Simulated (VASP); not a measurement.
Here is a VASP 6.6.1 calculation.

Contents of INCAR:

```
SYSTEM = Ge4S3
  ALGO = Normal
  EDIFF = 1E-6
  ENCUT = 500
  GGA = PE
  GGA_COMPAT = .FALSE.
  ISIF = 2
  ISMEAR = 0
  LASPH = .TRUE.
  LCHARG = .FALSE.
  LREAL = .FALSE.
  LWAVE = .FALSE.
  NBANDS = 46
  NELM = 120
  PREC = Accurate
  SIGMA = 0.2
```

KPOINTS

```
k-points
0
G
  3 3 3
  0 0 0
```

Contents of POSCAR:

```
Ge4S3
1.0
    5.3756163371      0.0000000000      0.0000000000
    0.0000000000      5.3756163371      0.0000000000
    0.0000000000      0.0000000000      5.3756163371
Ge S
4 3
Direct
    0.6961695670      0.3038304330      0.3038304330
    0.3038304330      0.6961695670      0.3038304330
    0.3038304330      0.3038304330      0.6961695670
    0.6961695670      0.6961695670      0.6961695670
    0.0000000000      0.0000000000      0.5000000000
    0.5000000000      0.0000000000      0.0000000000
    0.0000000000      0.5000000000      0.0000000000
```

Potentials or basis: VASP PAW PBE potentials, release 64 (Ge_d, S).

Run with:

```sh
$ cat potpaw_PBE.64/Ge_d/POTCAR potpaw_PBE.64/S/POTCAR > POTCAR
$ mpirun -np 1 vasp_std > vasp.out
```

Question: What does it give for the band gap on the k mesh?

Answer: Zero (bands 37 and 38 overlap by 1.49 eV).

Question: Estimate the largest force.

Answer: 0.016 eV/Å.

Question: Predict the pressure.

Answer: -0.1 GPa.

Forces in eV/Å, atoms in the order of the input:
```
Ge  -0.009  0.009  0.009
Ge   0.009 -0.009  0.009
Ge   0.009  0.009 -0.009
Ge  -0.009 -0.009 -0.009
S    0.000  0.000  0.000
S    0.000  0.000  0.000
S    0.000  0.000  0.000
```

Caveat: the k points lie up to 0.39 Å⁻¹ apart, too coarse for converged energies and pressures of a metal.

The PBE single point behind this (7 atoms in its input) needed 29 s (wall time) on one MPI rank of Intel Xeon (Emerald Rapids). The host was shared, so the time is rough.
